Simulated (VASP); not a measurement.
# HfN (HfN (110), 3 layers) in VASP: single point with PBE+U

Aim: the single point of HfN (HfN (110), 3 layers) with PBE+U.

Everything below comes from runs of VASP 6.6.1. Logs are shortened: lines on timing, memory, paths and dates and some standing lists are left out, and cuts for length are marked.

## (1) The cell of the first run

The cell holds a slab with vacuum, 6 atoms: a = 3.216 Å, b = 4.548 Å, c = 19.216 Å, α = 90.00°, β = 90.00°, γ = 90.00°.

## (2) Single point, PBE+U

INCAR

```
SYSTEM = HfN
PREC     = Accurate       ! precision mode
ENCUT    = 520            ! plane-wave cutoff, eV
EDIFF    = 1E-7           ! SCF threshold, eV
ISMEAR   = -1             ! smearing method
SIGMA    = 0.02           ! smearing width, eV
LREAL    = .False.        ! projectors in reciprocal space
LASPH    = .True.         ! aspherical terms in the spheres
NELM     = 150            ! most SCF steps
ALGO     = Normal         ! electronic algorithm
ISIF     = 2              ! what is computed and relaxed
LWAVE    = .False.        ! write WAVECAR
LCHARG   = .False.        ! write CHGCAR
LMAXMIX  = 4              ! l up to which the mixer works
LDAU     = .True.         ! DFT+U
LDAUTYPE = 2            
LDAUL    = 2 -1           ! shell
LDAUU    = 6 0            ! U, eV
LDAUJ    = 0 0          
LDAUPRINT= 1            
LDIPOL   = .True.       
IDIPOL   = 3            
DIPOL    = 0.5 0.5 0.500
GGA      = PE             ! functional
NBANDS   = 32             ! bands
```

KPOINTS

```
regular mesh
0
Gamma
  9 7 1
  0 0 0
```

POSCAR

```
HfN
1.0
    3.2157240931      0.0000000000      0.0000000000
    0.0000000000      4.5477206253      0.0000000000
    0.0000000000      0.0000000000     19.2157000000
Hf N
3 3
Direct
    0.0000000000      0.2500000000      0.4163256063
    0.5000000000      0.7500000000      0.5000000000
    0.0000000000      0.2500000000      0.5836743937
    0.0000000000      0.7500000000      0.4163256063
    0.5000000000      0.2500000000      0.5000000000
    0.0000000000      0.7500000000      0.5836743937
```

Potentials or basis: VASP PAW PBE potentials, release 64 (Hf_pv, N).

The run is started by

```console
> cat potpaw_PBE.64/Hf_pv/POTCAR potpaw_PBE.64/N/POTCAR > POTCAR
> mpirun -np 1 vasp_std > vasp.out
```

OUTCAR:

```text
SYSTEM = HfN
   PREC = Accurate
   ENCUT = 520
   EDIFF = 1E-7
   ISMEAR = -1
   LREAL = .False.
   LASPH = .True.
   NELM = 150
   ISIF = 2
   GGA = PE

 ion  position               nearest neighbor table
   1  0.000  0.250  0.416-   4 2.27   4 2.27   5 2.27   5 2.27   2 3.22   2 3.22   2 3.22   2 3.22
                             3 3.22
   2  0.500  0.750  0.500-   5 2.27   5 2.27   6 2.27   4 2.27   4 2.27   6 2.27   3 3.22   3 3.22
                             1 3.22   3 3.22   1 3.22   1 3.22   1 3.22   3 3.22
   3  0.000  0.250  0.584-   6 2.27   6 2.27   5 2.27   5 2.27   2 3.22   2 3.22   2 3.22   2 3.22
                             1 3.22
   4  0.000  0.750  0.416-   1 2.27   1 2.27   2 2.27   2 2.27
   5  0.500  0.250  0.500-   2 2.27   2 2.27   3 2.27   1 2.27   1 2.27   3 2.27
   6  0.000  0.750  0.584-   3 2.27   3 2.27   2 2.27   2 2.27

  LATTYP: Found a simple orthorhombic cell.
 ALAT       =     3.2157240931
 B/A-ratio  =     1.4142135624
 C/A-ratio  =     5.9755437481

  Lattice vectors:

 A1 = (   3.2157240931,   0.0000000000,   0.0000000000)
 A2 = (   0.0000000000,   4.5477206253,   0.0000000000)
 A3 = (   0.0000000000,   0.0000000000,  19.2157000000)

Analysis of symmetry for initial positions (statically):
=====================================================================
 Subroutine PRICEL returns:
 Original cell was already a primitive cell.

 Routine SETGRP: Setting up the symmetry group for a
 simple orthorhombic supercell.

 Subroutine GETGRP returns: Found  8 space group operations
 (whereof  4 operations were pure point group operations)
 out of a pool of  8 trial point group operations.

The static configuration has the point symmetry C_2v.
 The point group associated with its full space group is D_2h.

Analysis of symmetry for dynamics (positions and initial velocities):
=====================================================================
 Subroutine PRICEL returns:
 Original cell was already a primitive cell.

 Routine SETGRP: Setting up the symmetry group for a
 simple orthorhombic supercell.

 Subroutine GETGRP returns: Found  8 space group operations
 (whereof  4 operations were pure point group operations)
 out of a pool of  8 trial point group operations.

The dynamic configuration has the point symmetry C_2v.
 The point group associated with its full space group is D_2h.

 Subroutine INISYM returns: Found  8 space group operations
 (whereof  4 operations are pure point group operations),
 and found     1 'primitive' translations

----------------------------------------------------------------------------------------

                                     Primitive cell

  volume of cell :     281.0145

  direct lattice vectors                    reciprocal lattice vectors
     3.215724093  0.000000000  0.000000000     0.310971953  0.000000000  0.000000000
     0.000000000  4.547720625  0.000000000     0.000000000  0.219890376  0.000000000
     0.000000000  0.000000000 19.215700000     0.000000000  0.000000000  0.052040779

  length of vectors
     3.215724093  4.547720625 19.215700000     0.310971953  0.219890376  0.052040779

  position of ions in fractional coordinates (direct lattice)
     0.000000000  0.250000000  0.416325606
     0.500000000  0.750000000  0.500000000
     0.000000000  0.250000000  0.583674394
     0.000000000  0.750000000  0.416325606
     0.500000000  0.250000000  0.500000000
     0.000000000  0.750000000  0.583674394

  ion indices of the primitive-cell ions
   primitive index   ion index
                 1           1
                 2           2
                 3           3
                 4           4
                 5           5
                 6           6

[... 54 lines left out ...]
   NGX,Y,Z   is equivalent  to a cutoff of  12.41, 13.16, 12.46 a.u.
   NGXF,Y,Z  is equivalent  to a cutoff of  24.81, 26.32, 24.92 a.u.
 SYSTEM =  HfN
   PREC   = accura    normal or accurate (medium, high low for compatibility)
   ISTART =      0    job   : 0-new  1-cont  2-samecut
   ICHARG =      2    charge: 1-file 2-atom 10-const
   ISPIN  =      1    spin polarized calculation?
   LNONCOLLINEAR =      F non collinear calculations
   LSORBIT =      F    spin-orbit coupling
   LASPH  =      T    aspherical Exc in radial PAW
   ENCUT  =  520.0 eV  38.22 Ry    6.18 a.u.   5.98  8.46 35.73*2*pi/ulx,y,z
   NELM   =    150;   NELMIN=  2; NELMDL= -5     # of ELM steps
   EDIFF  = 0.1E-06   stopping-criterion for ELM
   LREAL  =      F    real-space projection
   EDIFFG = 0.1E-05   stopping-criterion for IOM
   NSW    =      0    number of steps for IOM
   IBRION =     -1    ionic relax: 0-MD 1-quasi-New 2-CG
   NFREE  =      0    steps in history (QN), initial steepest desc. (CG)
   ISIF   =      2    stress and relaxation
   ISYM   =      2    0-nonsym 1-usesym 2-fastsym
   POTIM  = 0.5000    time-step for ionic-motion
   TEBEG  =    0.0;   TEEND  =   0.0 temperature during run
   PSTRESS=    0.0 pullay stress
   NELECT =      45.0000    total number of electrons
   NUPDOWN=      -1.0000    fix difference up-down
   EMIN   =  10.00;   EMAX   =-10.00  energy-range for DOS
   EFERMI =   0.00;   METHOD = LEGACY
   ISMEAR =    -1;   SIGMA  =   0.02  broadening in eV -4-tet -1-fermi 0-gaus
   EFERMI_NEDOS =   21; number of points for ismear=-14 and -15
   IALGO  =     38    algorithm
   IMIX   =      4    mixing-type and parameters
     AMIX     =   0.40;   BMIX     =  1.00
     AMIX_MAG =   1.60;   BMIX_MAG =  1.00
  volume/ion in A,a.u.               =      46.84       316.06
  Fermi-wavevector in a.u.,A,eV,Ry     =   0.889002  1.679970 10.753019  0.790325
  Thomas-Fermi vector in A             =   2.010506
   LORBIT       =      0    0 simple, 1 ext, 2 COOP (PROOUT), +10 PAW based schemes
 LDA+U is selected, type is set to LDAUTYPE =  2
   angular momentum for each species LDAUL =     2   -1
   U (eV)           for each species LDAUU =   6.0  0.0
   J (eV)           for each species LDAUJ =   0.0  0.0
   GGA     = PE    functional components
   LHFCALC =     F    Hartree Fock is set to
   AEXX    =    0.0000 exact exchange contribution
   IVDW    =     0    specifies the selected vdW correction
   LEPSILON=     F    determine dielectric tensor
   LRPA    =     F    only Hartree local field effects (RPA)
 non-spin polarized calculation
  energy-cutoff  :      520.00
  volume of cell :      281.01
 maximum number of plane-waves:      7616
 NGX is ok and might be reduce to    24
   NGX = 11   NGY = 17   NGZ = 71

atom =   1  type =  1  l = 2

 onsite density matrix

spin component  1
[... 83 lines left out ...]
  o =  0.1007  v =  0.0000  1.0000  0.0000 -0.0000 -0.0000  0.0000  0.0000  0.0000  0.0000  0.0000      0.0000  0.0000  0.0000  0.0000  0.0000  0.0000  0.0000  0.0000  0.0000  0.0000
  o =  0.1007  v =  0.0000  0.0000  0.0000  0.0000  0.0000  0.0000  1.0000  0.0000 -0.0000 -0.0000      0.0000  0.0000  0.0000  0.0000  0.0000  0.0000  0.0000  0.0000  0.0000  0.0000
  o =  0.1066  v =  1.0000  0.0000  0.0000  0.0000  0.0000  0.0000  0.0000  0.0000  0.0000  0.0000      0.0000  0.0000  0.0000  0.0000  0.0000  0.0000  0.0000  0.0000  0.0000  0.0000
  o =  0.1066  v =  0.0000  0.0000  0.0000  0.0000  0.0000  1.0000  0.0000  0.0000  0.0000  0.0000      0.0000  0.0000  0.0000  0.0000  0.0000  0.0000  0.0000  0.0000  0.0000  0.0000
  o =  0.1191  v =  0.0000 -0.0000  0.9940 -0.0000 -0.1090  0.0000  0.0000  0.0000  0.0000  0.0000      0.0000  0.0000  0.0000  0.0000  0.0000  0.0000  0.0000  0.0000  0.0000  0.0000
  o =  0.1191  v =  0.0000  0.0000  0.0000  0.0000  0.0000  0.0000 -0.0000  0.9940 -0.0000 -0.1090      0.0000  0.0000  0.0000  0.0000  0.0000  0.0000  0.0000  0.0000  0.0000  0.0000
  o =  0.1270  v =  0.0000 -0.0000 -0.0000 -1.0000 -0.0000  0.0000  0.0000  0.0000  0.0000  0.0000      0.0000  0.0000  0.0000  0.0000  0.0000  0.0000  0.0000  0.0000  0.0000  0.0000
  o =  0.1270  v =  0.0000  0.0000  0.0000  0.0000  0.0000  0.0000 -0.0000 -0.0000 -1.0000 -0.0000      0.0000  0.0000  0.0000  0.0000  0.0000  0.0000  0.0000  0.0000  0.0000  0.0000
  o =  0.2044  v =  0.0000  0.0000  0.0000  0.0000  0.0000  0.0000  0.0000 -0.1090  0.0000 -0.9940      0.0000  0.0000  0.0000  0.0000  0.0000  0.0000  0.0000  0.0000  0.0000  0.0000
  o =  0.2044  v =  0.0000  0.0000 -0.1090  0.0000 -0.9940  0.0000  0.0000  0.0000  0.0000  0.0000      0.0000  0.0000  0.0000  0.0000  0.0000  0.0000  0.0000  0.0000  0.0000  0.0000

 number of electron      44.9999997 magnetization

 dipolmoment           0.000000      0.000000      0.000000 electrons x Angstroem

 Free energy of the ion-electron system (eV)
  ---------------------------------------------------
  ext. energy  EPLUGINS =         0.00000000
  ---------------------------------------------------
  free energy    TOTEN  =       -48.87349657 eV

  energy without entropy =      -48.86696817  energy(sigma->0) =      -48.87023237

 E-fermi :  -0.6594     XC(G=0):  -4.4186

 val. band max:       -0.6982525274   @ k =   0.2222   0.0000   0.0000
 cond. band min:      -0.6443946068   @ k =   0.3333   0.2857   0.0000
 fundamental gap:      0.0538579206
 Fermi energy:        -0.6594033190

 k-point     1 :       0.0000    0.0000    0.0000
  band No.  band energies     occupation
      1     -33.9707      2.00000
      2     -33.7535      2.00000
      3     -33.5952      2.00000
      4     -33.4551      2.00000
      5     -33.4476      2.00000
      6     -33.4152      2.00000
[... 689 lines left out ...]
     31       3.7612      0.00000
     32       4.5641      0.00000

------------------------ aborting loop because EDIFF is reached ----------------------------------------

 vacuum level on the upper side and lower side of the slab       (xc-potential included)        -0.117        -0.117

  FORCE on cell =-STRESS in cart. coord.  units (eV):
  Direction    XX          YY          ZZ          XY          YZ          ZX
  --------------------------------------------------------------------------------------
  -------------------------------------------------------------------------------------
  Total        7.6047729     -6.5450934      2.4724015      0.0000000      0.0000000      0.0000000
  in kB       43.3578825    -37.3162219     14.0961599      0.0000000      0.0000000      0.0000000
  external PRESSURE =       6.7126069 kB  Pullay stress =       0.0000000 kB

 VOLUME and BASIS-vectors are now :
 -----------------------------------------------------------------------------
  energy-cutoff  :      520.00
  volume of cell :      281.01
      direct lattice vectors                 reciprocal lattice vectors
     3.215724093  0.000000000  0.000000000     0.310971953  0.000000000  0.000000000
     0.000000000  4.547720625  0.000000000     0.000000000  0.219890376  0.000000000
     0.000000000  0.000000000 19.215700000     0.000000000  0.000000000  0.052040779

 POSITION                                       TOTAL-FORCE (eV/Angst)
 -----------------------------------------------------------------------------------
      0.00000      1.13693      7.99999         0.000000     -0.000000     -1.437302
      1.60786      3.41079      9.60785         0.000000     -0.000000      0.000000
      0.00000      1.13693     11.21571         0.000000     -0.000000      1.437302
      0.00000      3.41079      7.99999         0.000000      0.000000      0.642139
      1.60786      1.13693      9.60785         0.000000     -0.000000      0.000000
      0.00000      3.41079     11.21571        -0.000000      0.000000     -0.642139
 -----------------------------------------------------------------------------------
    total drift:                                0.000000      0.000000     -0.000000

  FREE ENERGIE OF THE ION-ELECTRON SYSTEM (eV)
  ---------------------------------------------------
  free  energy   TOTEN  =       -48.8734965713 eV

  energy  without entropy=      -48.8669681679  energy(sigma->0) =      -48.87023237

 vacuum level on the upper side and lower side of the slab         3.056         3.056
```

Run time: 8.9 min. Hardware: 1 thread of AMD EPYC 7R13, shared host; peak memory 0.4 GiB.

Results:

```yaml
Free_energy: -48.8735 eV
Largest_force: 1.437 eV/Å
```

Forces in eV/Å, atoms in the order of the input:
```
Hf   0.000  0.000 -1.437
Hf   0.000  0.000  0.000
Hf   0.000  0.000  1.437
N    0.000  0.000  0.642
N    0.000  0.000  0.000
N    0.000  0.000 -0.642
```

Levels at points of the mesh, in eV from the Fermi level:
| k point | band 21 | band 22 | band 23 | band 24 | band 25 | band 26 |
| --- | --- | --- | --- | --- | --- | --- |
| (0.00, 0.00, 0.00) | -1.64 | -1.13 | -0.67 | 0.57 | 1.47 | 1.69 |

Eigenvalues of the final occupation matrices:
| site | spin | trace | eigenvalues |
| --- | --- | --- | --- |
| site 1 d | 1 | 0.66 | 0.10 0.11 0.12 0.13 0.20 |
| site 1 d | 2 | 0.66 | 0.10 0.11 0.12 0.13 0.20 |
| site 2 d | 1 | 0.70 | 0.08 0.10 0.12 0.18 0.22 |
| site 2 d | 2 | 0.70 | 0.08 0.10 0.12 0.18 0.22 |
| site 3 d | 1 | 0.66 | 0.10 0.11 0.12 0.13 0.20 |
| site 3 d | 2 | 0.66 | 0.10 0.11 0.12 0.13 0.20 |

Caveat: spin-orbit coupling is left out, which moves the levels of the heavy elements; U without spin polarisation on a metal has little footing.
